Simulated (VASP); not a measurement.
# GdO (P1) in VASP: single point with PBE+U

Aim: the single point of GdO with PBE+U.

Everything below comes from runs of VASP 6.6.1. Logs are shortened: lines on timing, memory, paths and dates and some standing lists are left out, and cuts for length are marked.

### Step 1. The cell of the first run

The typed cell holds 2 atoms: a = 3.023 Å, b = 3.077 Å, c = 3.082 Å, α = 89.33°, β = 89.97°, γ = 88.58°.

### Step 2. Single point, PBE+U, collinear spin, ferromagnetic start (atoms moved at random and the cell strained at random)

INCAR reads:

```
SYSTEM = GdO
ALGO = Normal ; EDIFF = 1E-7
ENCUT = 520 ; GGA = PE
ISIF = 2 ; ISMEAR = 0
ISPIN = 2 ; LASPH = .True.
LCHARG = .False. ; LDAU = .True.
LDAUJ = 0 0 ; LDAUL = 3 -1
LDAUPRINT = 1 ; LDAUTYPE = 2
LDAUU = 6 0 ; LMAXMIX = 6
LORBIT = 11 ; LREAL = .False.
LWAVE = .False. ; MAGMOM = 7.81 -0.04
NBANDS = 23 ; NELM = 150
PREC = Accurate ; SIGMA = 0.05
```

KPOINTS reads:

```
k-points
0
Gamma
  10 10 10
  0 0 0
```

POSCAR reads:

```
GdO
1.0
    3.0230379480      0.0377340891      0.0005608837
    0.0377340891      3.0768340018      0.0179314534
    0.0005608837      0.0179314534      3.0815720619
Gd O
1 1
Direct
    0.0271856572     -0.0080043574      0.0158614431
    0.4728143428      0.5080043574      0.4841385569
```

Potentials or basis: VASP PAW PBE potentials, release 64 (Gd, O).

The run is started by

```bash
cat potpaw_PBE.64/Gd/POTCAR potpaw_PBE.64/O/POTCAR > POTCAR
mpirun -np 1 vasp_std > vasp.out
```

OUTCAR:

```text
SYSTEM = GdO
   EDIFF = 1E-7
   ENCUT = 520
   GGA = PE
   ISIF = 2
   ISMEAR = 0
   ISPIN = 2
   LASPH = .True.
   LORBIT = 11
   LREAL = .False.
   NELM = 150
   PREC = Accurate

 ion  position               nearest neighbor table
   1  0.027  0.992  0.016-   2 2.44   2 2.57   2 2.58   2 2.66   2 2.68   2 2.71
   2  0.473  0.508  0.484-   1 2.44   1 2.57   1 2.58   1 2.66   1 2.68   1 2.71

  LATTYP: Found a triclinic cell.
 ALAT       =     4.3668297222
 B/A-ratio  =     0.6923268561
 C/A-ratio  =     0.7056891337
 COS(alpha) =     0.0004401398
 COS(beta)  =     0.0085124134
 COS(gamma) =     0.7097621740

  Lattice vectors:

 A1 = (  -3.0607720371,  -3.1145680909,  -0.0184923371)
 A2 = (  -3.0230379480,  -0.0377340891,  -0.0005608837)
 A3 = (  -0.0005608837,  -0.0179314534,  -3.0815720619)

Analysis of symmetry for initial positions (statically):
=====================================================================
 Subroutine PRICEL returns:
 Original cell was already a primitive cell.

 Routine SETGRP: Setting up the symmetry group for a
 triclinic supercell.

 Subroutine GETGRP returns: Found  1 space group operations
 (whereof  1 operations were pure point group operations)
 out of a pool of  2 trial point group operations.

The static configuration has the point symmetry C_1 .

Analysis of symmetry for dynamics (positions and initial velocities):
=====================================================================
 Subroutine PRICEL returns:
 Original cell was already a primitive cell.

 Routine SETGRP: Setting up the symmetry group for a
 triclinic supercell.

 Subroutine GETGRP returns: Found  1 space group operations
[... 192 lines left out ...]
  o =  0.9903  v =  0.6355  0.0152  0.3282 -0.5703  0.3107  0.2265 -0.1229  0.0000  0.0000  0.0000  0.0000  0.0000  0.0000  0.0000      0.0000  0.0000  0.0000  0.0000  0.0000  0.0000  0.0000  0.0000  0.0000  0.0000  0.0000  0.0000  0.0000  0.0000
  o =  0.9904  v = -0.0397  0.0073 -0.2596 -0.5767 -0.4873  0.0290  0.6000  0.0000  0.0000  0.0000  0.0000  0.0000  0.0000  0.0000      0.0000  0.0000  0.0000  0.0000  0.0000  0.0000  0.0000  0.0000  0.0000  0.0000  0.0000  0.0000  0.0000  0.0000
  o =  0.9907  v =  0.6495 -0.0404  0.1824  0.5180 -0.2718 -0.1851  0.4084  0.0000  0.0000  0.0000  0.0000  0.0000  0.0000  0.0000      0.0000  0.0000  0.0000  0.0000  0.0000  0.0000  0.0000  0.0000  0.0000  0.0000  0.0000  0.0000  0.0000  0.0000
  o =  0.9908  v = -0.2777  0.0004  0.3974 -0.0886  0.5262 -0.4604  0.5180  0.0000  0.0000  0.0000  0.0000  0.0000  0.0000  0.0000      0.0000  0.0000  0.0000  0.0000  0.0000  0.0000  0.0000  0.0000  0.0000  0.0000  0.0000  0.0000  0.0000  0.0000
  o =  0.9911  v =  0.1936  0.0168 -0.2227 -0.2347 -0.1312 -0.8363 -0.3755  0.0000  0.0000  0.0000  0.0000  0.0000  0.0000  0.0000      0.0000  0.0000  0.0000  0.0000  0.0000  0.0000  0.0000  0.0000  0.0000  0.0000  0.0000  0.0000  0.0000  0.0000
  o =  0.9912  v =  0.2408  0.0068 -0.7641  0.0976  0.5458  0.0477  0.2200  0.0000  0.0000  0.0000  0.0000  0.0000  0.0000  0.0000      0.0000  0.0000  0.0000  0.0000  0.0000  0.0000  0.0000  0.0000  0.0000  0.0000  0.0000  0.0000  0.0000  0.0000
  o =  0.9955  v = -0.0121 -0.9989 -0.0130 -0.0371  0.0139 -0.0029 -0.0186  0.0000  0.0000  0.0000  0.0000  0.0000  0.0000  0.0000      0.0000  0.0000  0.0000  0.0000  0.0000  0.0000  0.0000  0.0000  0.0000  0.0000  0.0000  0.0000  0.0000  0.0000

 number of electron      23.9999997 magnetization       7.5303121

 Free energy of the ion-electron system (eV)
  ---------------------------------------------------
  ext. energy  EPLUGINS =         0.00000000
  ---------------------------------------------------
  free energy    TOTEN  =       -20.56489813 eV

  energy without entropy =      -20.56406591  energy(sigma->0) =      -20.56448202

 E-fermi :   6.6544     XC(G=0): -11.9938

 val. band max:        6.6523932099   @ k =   0.1000   0.1000   0.4000
 cond. band min:       6.6580105424   @ k =  -0.1000  -0.4000   0.1000
 fundamental gap:      0.0056173326
 Fermi energy:         6.6544289147

 spin component 1

 k-point     1 :       0.0000    0.0000    0.0000
  band No.  band energies     occupation
      1     -39.8529      1.00000
      2     -16.5891      1.00000
      3     -16.5580      1.00000
      4     -16.4727      1.00000
      5     -13.3402      1.00000
      6      -2.2209      1.00000
[... 1241 lines left out ...]
     22      19.6944      0.00000
     23      21.2737      0.00000

 [... further k-points ...]

------------------------ aborting loop because EDIFF is reached ----------------------------------------

  FORCE on cell =-STRESS in cart. coord.  units (eV):
  Direction    XX          YY          ZZ          XY          YZ          ZX
  --------------------------------------------------------------------------------------
  -------------------------------------------------------------------------------------
  Total        0.3529780     -0.5797749     -0.6637323     -0.2119613     -0.1446246      0.2757713
  in kB       19.7341975    -32.4138952    -37.1077598    -11.8502758     -8.0856300     15.4177463
  external PRESSURE =     -16.5958192 kB  Pullay stress =       0.0000000 kB

 VOLUME and BASIS-vectors are now :
 -----------------------------------------------------------------------------
  energy-cutoff  :      520.00
  volume of cell :       28.66
      direct lattice vectors                 reciprocal lattice vectors
     3.023037948  0.037734089  0.000560884     0.330843719 -0.004057232 -0.000036609
     0.037734089  3.076834002  0.017931453    -0.004057232  0.325070186 -0.001890822
     0.000560884  0.017931453  3.081572062    -0.000036609 -0.001890822  0.324520701

 POSITION                                       TOTAL-FORCE (eV/Angst)
 -----------------------------------------------------------------------------------
      0.11962      3.05352      0.06668        -0.402636      0.216095     -0.260951
      1.44878      1.58957      1.50128         0.402636     -0.216095      0.260951
 -----------------------------------------------------------------------------------
    total drift:                                0.001489     -0.000458     -0.000280

  FREE ENERGIE OF THE ION-ELECTRON SYSTEM (eV)
  ---------------------------------------------------
  free  energy   TOTEN  =       -20.5648981324 eV

  energy  without entropy=      -20.5640659139  energy(sigma->0) =      -20.56448202

 total charge

# of ion       s       p       d       f       tot
--------------------------------------------------
    1        2.022   5.587   0.771   6.964  15.344
    2        1.552   3.391   0.000   0.000   4.943
--------------------------------------------------
tot          3.574   8.978   0.771   6.964  20.288

 magnetization (x)

# of ion       s       p       d       f       tot
--------------------------------------------------
    1        0.005  -0.081   0.295   6.904   7.123
    2       -0.001  -0.046   0.000   0.000  -0.047
--------------------------------------------------
tot          0.004  -0.127   0.295   6.904   7.076
```

OSZICAR:

```text
N       E                     dE             d eps       ncg     rms          rms(c)
DAV:   1     0.147037001016E+03    0.14704E+03   -0.84445E+03 65636   0.561E+03
DAV:   2     0.916893075104E+00   -0.14612E+03   -0.12620E+03 64601   0.513E+02
DAV:   3    -0.149350362222E+02   -0.15852E+02   -0.15526E+02 67513   0.113E+02
DAV:   4    -0.169768287954E+02   -0.20418E+01   -0.20245E+01 88310   0.266E+01
DAV:   5    -0.170420073740E+02   -0.65179E-01   -0.65132E-01 68715   0.602E+00    0.337E+01
DAV:   6    -0.207209016434E+02   -0.36789E+01   -0.15795E+01 68938   0.146E+02    0.686E+01
DAV:   7    -0.205183043621E+02    0.20260E+00   -0.16788E+00 75234   0.157E+01    0.512E+01
DAV:   8    -0.204689199747E+02    0.49384E-01   -0.34950E-01 81151   0.133E+01    0.254E+01
DAV:   9    -0.205463572544E+02   -0.77437E-01   -0.26119E-01 68280   0.127E+01    0.581E+00
DAV:  10    -0.205639894356E+02   -0.17632E-01   -0.47333E-02 71813   0.248E+00    0.364E+00
DAV:  11    -0.205648143885E+02   -0.82495E-03   -0.41147E-03 80024   0.105E+00    0.125E+00
DAV:  12    -0.205649168010E+02   -0.10241E-03   -0.99319E-04 82519   0.749E-01    0.568E-01
DAV:  13    -0.205648956059E+02    0.21195E-04   -0.22933E-04 76782   0.185E-01    0.152E-01
DAV:  14    -0.205648962545E+02   -0.64862E-06   -0.29947E-05 84178   0.738E-02    0.549E-02
DAV:  15    -0.205648980942E+02   -0.18397E-05   -0.28119E-06 73755   0.256E-02    0.299E-02
DAV:  16    -0.205648980595E+02    0.34708E-07   -0.11306E-06 72888   0.169E-02    0.152E-02
DAV:  17    -0.205648981324E+02   -0.72900E-07   -0.17357E-07 58957   0.787E-03
   1 F= -.20564898E+02 E0= -.20564482E+02  d E =-.832218E-03  mag=     7.5303
```

Run time: 4.8 min. Hardware: 1 thread of Intel Xeon 6975P-C (Granite Rapids), shared host; peak memory 0.6 GiB.

What came out:

| Property | Result |
| --- | --- |
| Free energy | -20.5649 eV |
| Pressure | -1.7 GPa |
| Largest force | 0.526 eV/Å |
| Net moment | 7.53 μB per cell |
| Site moments | Gd +7.12; O -0.05 μB |
| Valence electrons inside the program's atomic spheres | Gd 15.34; O 4.94 |

Forces on the atoms (eV/Å):
```
Gd  -0.403  0.216 -0.261
O    0.403 -0.216  0.261
```

Eigenvalues of the final occupation matrices:
```tsv
site	spin	trace	eigenvalues
site 1 f	1	6.94	0.99 0.99 0.99 0.99 0.99 0.99 1.00
site 1 f	2	0.03	0.00 0.00 0.00 0.00 0.00 0.00 0.01
```

Caveat: the cell differs from its parent crystal (atoms moved at random and the cell strained at random); spin-orbit coupling is left out, which moves the levels of the heavy elements; a cell with one magnetic atom can't hold antiferromagnetic order, which such compounds often take.
